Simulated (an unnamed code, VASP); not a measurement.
## ZnSn2N2 in VASP and in the unnamed code

```
Zn Sn N
1.0
     3.18686   -6.35194    0.00000
     3.18686    6.35194    0.00000
     0.00000    0.00000    3.02792
Zn Sn N
1 2 2
Direct
  0.50000 0.50000 0.00000
  0.71565 0.28435 0.00000
  0.28435 0.71565 0.00000
  0.91313 0.91313 0.00000
  0.08687 0.08687 0.00000
```

Alike in both runs: functional PBE; k mesh 6 × 6 × 10; occupations gaussian, width 0.1 eV; no spin polarisation.

The unnamed code relaxed the structure, and its values are those at the end. VASP's run is a single point on that final structure, the one shown.

|  | VASP | unnamed code |
| --- | --- | --- |
| version | VASP 6.6.1 | unnamed code |
| potentials or method | VASP PAW PBE potentials, release 64 (Zn, Sn_d, N) | scalar-relativistic, plane waves, PAW |
| plane-wave cutoff (eV) | 520 | 420 |
| valence electrons in the cell | 50 | 50 |

The unnamed code gave:

| Property | Result |
| --- | --- |
| gap on the k mesh at the Fermi level (eV) | none |
| pressure (GPa) | 0.0 |
| rms of the force components (eV/Å) | 0.001 |

Estimate VASP's values.

gap on the k mesh at the Fermi level (eV): none; pressure (GPa): 0.7; rms of the force components (eV/Å): 0.591.

A gap of «none» marks a metal or a gap that the smearing closes.

Noted on VASP's run: the standard files for N, O and F lose accuracy on very short bonds.

Cost of the runs:

|  | VASP | unnamed code |
| --- | --- | --- |
| wall time | not given | 110 s |
| run on | 1 core | 1 thread |
| processor | Intel Xeon 8259CL | Intel Xeon 6975P-C (Granite Rapids) |
| launch command | `mpirun -np 1 vasp_std > vasp.out` | `dft run input.yaml --threads 1 --pin off --max-ram 2560MiB --backend cpu --events-out ev --progress --plain --runs-dir out` |

Each time is that of a single run on a host shared with other jobs, which can slow it. The unnamed code's time covers its whole relaxation, of 12 steps. The unnamed code was a development build.
